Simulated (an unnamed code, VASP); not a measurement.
Two plane-wave programs on SnO

The input INCAR:

```
PREC = Accurate
ENCUT = 520
EDIFF = 1E-6
ISMEAR = 0
SIGMA = 0.15
LREAL = False
LASPH = True
NELM = 100
ALGO = Fast
ISIF = 2
LWAVE = False
LCHARG = False
GGA = PS
NBANDS = 28
```

KPOINTS

```
regular mesh
0
Gamma
  12 12 10
```

POSCAR

```
SnO
1.0
    3.5536846131      0.0000000000      0.0000000000
    0.0000000000      3.5536846131      0.0000000000
    0.0000000000      0.0000000000      5.0089184621
Sn O
2 2
Direct
    0.0000000000      0.5000000000      0.2425296443
    0.5000000000      0.0000000000      0.7574703557
    0.0000000000      0.0000000000      0.0000000000
    0.5000000000      0.5000000000      0.0000000000
```

Input for the unnamed code:

```yaml
crystal:
  lattice:
    - [3.5536846131, 0.0, 0.0]
    - [0.0, 3.5536846131, 0.0]
    - [0.0, 0.0, 5.0089184621]
  atoms:
    - { symbol: Sn, position: [0.0, 0.5, 0.2425296443] }
    - { symbol: Sn, position: [0.5, 0.0, 0.7574703557] }
    - { symbol: O, position: [0.0, 0.0, 0.0] }
    - { symbol: O, position: [0.5, 0.5, 0.0] }
basis:
  ecutwfc: 520.0
kpoints:
  mp_grid: { grid: [12, 12, 10] }
hamiltonian:
  xc: pbesol
scf:
  occupations: { method: gaussian, width: 0.15 }
output:
  forces: true
  stress: true
  eigenvalues: true
```

Alike in both runs: task single point; functional PBEsol; k mesh 12 × 12 × 10; occupations gaussian, width 0.15 eV; no spin polarisation.

```csv
,VASP,unnamed code
version,VASP 6.6.1,unnamed code
potentials or method,"VASP PAW PBE potentials, release 64 (Sn_d, O)","scalar-relativistic, plane waves, PAW"
plane-wave cutoff (eV),520,520
valence electrons in the cell,40,40
```

|  | VASP | unnamed code | unnamed code less VASP |
| --- | --- | --- | --- |
| gap on the k mesh at the Fermi level (eV) | none | none | - |
| pressure (GPa) | 12.3 | 11.9 | -0.38 |
| traceless stress, the component that is largest in VASP (GPa) | -9.16 | -9.23 | -0.069 |
| rms of the force components (eV/Å) | 0.298 | 0.253 | -0.0457 |

VASP's potentials were made for PBE, not for PBEsol. Atom by atom the forces differ by 0.046 eV/Å (rms over components). A gap of «none» marks a metal or a gap that the smearing closes.

Cost of the runs:

|  | unnamed code | VASP |
| --- | --- | --- |
| wall time | 17 s | not given |
| run on | 1 thread | 1 core |
| processor | Intel Xeon Platinum 8259CL (Skylake/Cascade Lake) | virtual AMD Turin |
| launch command | `dft run input.yaml --threads 1 --pin off --max-ram 2048MiB --backend cpu --events-out ev --progress --plain --runs-dir out` | `mpirun -np 1 vasp_std > vasp.out` |

Each time is that of a single run on a host shared with other jobs, which can slow it. A time includes anything else that the run computed. The unnamed code was a development build.
